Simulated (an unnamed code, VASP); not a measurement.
ZrTi2N3: VASP beside the unnamed code

INCAR

```
ALGO = Normal
EDIFF = 1E-6
ENCUT = 520
GGA = PE
ISIF = 2
ISMEAR = 0
ISPIN = 2
LASPH = T
LCHARG = F
LMAXMIX = 4
LORBIT = 11
LREAL = F
LWAVE = F
MAGMOM = 0 1 1 0 0 0
NBANDS = 38
NELM = 150
PREC = Accurate
SIGMA = 0.1
```

File KPOINTS:

```
k-points
0
Gamma
  6 6 2
```

File POSCAR:

```
ZrTi2N3
1.0
    3.0915952000      0.0000000000      0.0000000000
   -1.5457976000      2.6774000000      0.0000000000
    0.0000000000      0.0000000000      7.5634759000
Zr Ti N
1 2 3
Direct
    0.0000000000      0.0000000000      0.0000000000
    0.3333333000      0.6666667000      0.6586120000
    0.6666667000      0.3333333000      0.3413880000
    0.6666667000      0.3333333000      0.8171620000
    0.0000000000      0.0000000000      0.5000000000
    0.3333333000      0.6666667000      0.1828380000
```

Input for the unnamed code:

```yaml
crystal:
  lattice:
    - [3.0915952, 0.0, 0.0]
    - [-1.5457976, 2.6774, 0.0]
    - [0.0, 0.0, 7.5634759]
  atoms:
    - { symbol: Zr, position: [0.0, 0.0, 0.0] }
    - { symbol: Ti, position: [0.3333333, 0.6666667, 0.658612], spin: 1.0 }
    - { symbol: Ti, position: [0.6666667, 0.3333333, 0.341388], spin: 1.0 }
    - { symbol: "N", position: [0.6666667, 0.3333333, 0.817162] }
    - { symbol: "N", position: [0.0, 0.0, 0.5] }
    - { symbol: "N", position: [0.3333333, 0.6666667, 0.182838] }
basis:
  ecutwfc: 420
kpoints:
  mp_grid: { grid: [6, 6, 2] }
hamiltonian:
  xc: pbe
scf:
  occupations: { method: gaussian, width: 0.1 }
  lower_state_search: "off"
output:
  forces: true
  stress: true
  eigenvalues: true
  populations: true
magnetization:
  spin_polarized: true
```

Alike in both runs: task single point; functional PBE; k mesh 6 × 6 × 2; occupations gaussian, width 0.1 eV; collinear spin.

|  | VASP | unnamed code |
| --- | --- | --- |
| version | VASP 6.6.1 | unnamed code |
| potentials or method | VASP PAW PBE potentials, release 64 (Zr_sv, Ti_sv, N) | scalar-relativistic, plane waves, PAW |
| plane-wave cutoff (eV) | 520 | 420 |
| valence electrons in the cell | 51 | 51 |

The unnamed code gave:

- gap on the k mesh at the Fermi level (eV): none
- pressure (GPa): 0.0
- traceless stress, the component that is largest in VASP (GPa): 1.05
- rms of the force components (eV/Å): 0.021
- net moment per atom (μB): 0.00

Problem. What did VASP give for the same quantities?

Solution. gap on the k mesh at the Fermi level (eV): none; pressure (GPa): 0.4; traceless stress, the component that is largest in VASP (GPa): 1.00; rms of the force components (eV/Å): 0.018; net moment per atom (μB): 0.00.

Atom by atom the forces differ by 0.005 eV/Å (rms over components). A gap of «none» marks a metal or a gap that the smearing closes. The unnamed code's warnings: seeded moment not kept.

The k mesh is coarse, so the values compare programs but aren't converged.

Time and hardware:

- unnamed code: 2.5 s of wall time on 4 threads of an Arm Neoverse V2, started by `dft run input.yaml --threads 4 --pin off --max-ram 8192MiB --backend cpu --events-out ev --progress --plain --runs-dir out`.

Each run was timed once on a host shared with other jobs, which can slow it. A run may also have computed things that aren't shown. The unnamed code was a development build. These times show the scale of the cost.
